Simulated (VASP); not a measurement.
**BP: single point with LDA**

BP, a slab with vacuum:

```
B P
1.0
     3.30900    0.00000    0.00000
    -1.65450    2.86568    0.00000
     0.00000    0.00000   28.00000
B P
1 1
Cartesian
  0.0000 1.9105 14.4285
  1.6545 0.9552 13.5715
```

* Program: VASP 6.6.1
* Task: single point
* Functional: LDA
* Potentials or basis: VASP PAW LDA potentials, release 64 (B, P)
* Cutoff: 420 eV
* k mesh: 12 × 12 × 1
* Occupations: gaussian, width 0.02 eV
* Spin: no spin polarisation
* Dipole correction: yes
* Further INCAR settings: ALGO = Normal; EDIFF = 1e-06; NBANDS = 11; NELMDL = -8

```yaml
Largest_force: 4.885 eV/Å
Band_gap_on_the_k_mesh: 0.15 eV (least direct gap 1.04 eV)
```

Forces on the atoms (eV/Å):
```
B    0.000  0.000 -4.885
P    0.000  0.000  4.885
```

Levels at points of the mesh, in eV from the valence-band top:
```
           k point  band 1  band 2  band 3  band 4  band 5  band 6  band 7  band 8
(0.00, 0.00, 0.00)  -12.46   -4.46    0.00    0.00    1.04    4.34    4.55    4.63
(0.50, 0.00, 0.00)   -9.83   -7.05   -1.95   -1.85    0.18    3.13    5.39    6.86
```

It took 2.5 min on 1 thread of Intel Xeon 8481C (shared host), peak memory 0.25 GiB.

Caveat: semilocal functionals underestimate gaps, and a narrow one can read as zero.
